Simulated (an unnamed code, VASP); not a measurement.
**One calculation of CsBr, two programs**

```
Cs Br
1.0
     4.13420    0.00000    0.00000
     0.00000    4.13420    0.00000
     0.00000    0.00000    4.13420
Cs Br
1 1
Direct
  0.00000 0.00000 0.00000
  0.50000 0.50000 0.50000
```

Change from the starting cell: mode 4 frozen in at +0.000 Å, equal normal strain along x, y and z -0.0250.

Alike in both runs: task single point; functional PBEsol; k mesh 6 × 6 × 6; occupations gaussian, width 0.05 eV; no spin polarisation.

```csv
,VASP,unnamed code
version,VASP 6.6.1,unnamed code
potentials or method,"VASP PAW PBE potentials, release 64 (Cs_sv, Br), cutoff 500 eV","scalar-relativistic, plane waves, PAW"
valence electrons in the cell,16,16
```

```csv
,VASP,unnamed code,unnamed code less VASP
gap on the k mesh at the Fermi level (eV),4.61,4.63,+0.020
least direct gap on the mesh (eV),4.61,4.63,+0.020
pressure (GPa),1.6,1.5,-0.09
```

VASP's potentials were made for PBE, not for PBEsol.

Spin-orbit coupling is off throughout.

How long it took:

- unnamed code: 1.4 s of wall time on 1 thread of an Arm Neoverse V2, started by `dft run input.yaml --threads 1 --pin off --max-ram 2048MiB --backend cpu --events-out ev --progress --plain --runs-dir out`.

Each run was timed once on a host shared with other jobs, which can slow it. A run may also have computed things that aren't shown. The unnamed code was a development build.
